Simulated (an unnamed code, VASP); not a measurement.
**BN: VASP beside the unnamed code**

```
B N
1.0
     2.50518    0.00000    0.00000
    -1.25259    2.16955    0.00000
     0.00000    0.00000    4.21405
B N
2 2
Cartesian
  0.0000 1.4464 -0.0007
  1.2526 0.7232 2.1063
  0.0000 1.4464 1.5768
  1.2526 0.7232 3.6838
```

Change from the starting cell: strained cell.

Alike in both runs: functional r2SCAN; k mesh 9 × 9 × 6; occupations gaussian, width 0.02 eV; no spin polarisation.

The unnamed code relaxed the structure, and its values are those at the end. VASP's run is a single point on that final structure, the one shown.

|  | VASP | unnamed code |
| --- | --- | --- |
| version | VASP 6.6.1 | unnamed code |
| potentials or method | VASP PAW PBE potentials, release 64 (B_h, N_h) | scalar-relativistic, plane waves, PAW |
| plane-wave cutoff (eV) | 1460 | 500 |
| valence electrons in the cell | 16 | 16 |

```csv
,VASP,unnamed code,unnamed code less VASP
gap on the k mesh at the Fermi level (eV),5.61,5.62,+0.008
least direct gap on the mesh (eV),8.93,8.92,-0.001
pressure (GPa),11.6,11.8,+0.18
rms of the force components (eV/Å),0.003,0.001,-0.0027
```

VASP's potentials were made for PBE, not for r2SCAN. The unnamed code's warnings: stress scf threshold loose.

Cost of the runs:

- unnamed code: 2.3 s of wall time on 4 threads of an Arm Neoverse V2, started by `dft run input.yaml --threads 4 --pin off --max-ram 10240MiB --backend cpu --events-out ev --progress --plain --runs-dir out`.

Each time is that of a single run on a shared host, so it is rough. The unnamed code's time covers its whole relaxation, of 2 steps. The unnamed code was a development build. These times show the scale of the cost.
